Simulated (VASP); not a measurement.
Runs of VASP 6.6.1 on Br. The structure is that of space group I4/mmm (No. 139), or close to it. The cells are those of the table. 

```tsv
cell	gap on the mesh (eV)	pressure (GPa)
a = 4.098 Å, angles 139.9, 139.9, 58.0°, 1 atom	none	0.5
a = 4.106 Å, angles 139.8, 139.8, 58.1°, 1 atom	none	0.0
a = 4.100 Å, angles 139.7, 139.7, 58.3°, 1 atom	none	(a)
a = 4.107 Å, angles 139.8, 139.8, 58.1°, 1 atom	none	0.0
a = 4.105 Å, angles 139.4, 139.4, 58.7°, 1 atom	none	-1.0
```

Alike in all rows: task single point; level PBEsol; potentials or basis VASP PAW PBE potentials, release 64 (Br); no spin polarisation; k mesh 10 × 10 × 10; cutoff (eV) 500; smearing fermi-dirac 0.15 eV.

**Question.** Fill in the values left out.

**Answer.** (a) -0.2.

Caveats: the PAW data sets were made with another functional, which shifts forces and pressure a little; an odd number of electrons without spin polarisation forces a metal; a magnetic or distorted state may lie lower.

A k mesh can miss the band edges, and the runs leave out spin-orbit coupling on Br.

A gap of «none» marks levels without a gap at the run's occupations.

Timing: 5 timed runs behind this (PBEsol single point) took 20 to 43 s of wall time each (median 34 s), on one MPI rank of Intel Xeon (Emerald Rapids) or Intel Xeon 8481C. Launch command: `mpirun -np 1 vasp_std > vasp.out`. The hosts were shared with other jobs.
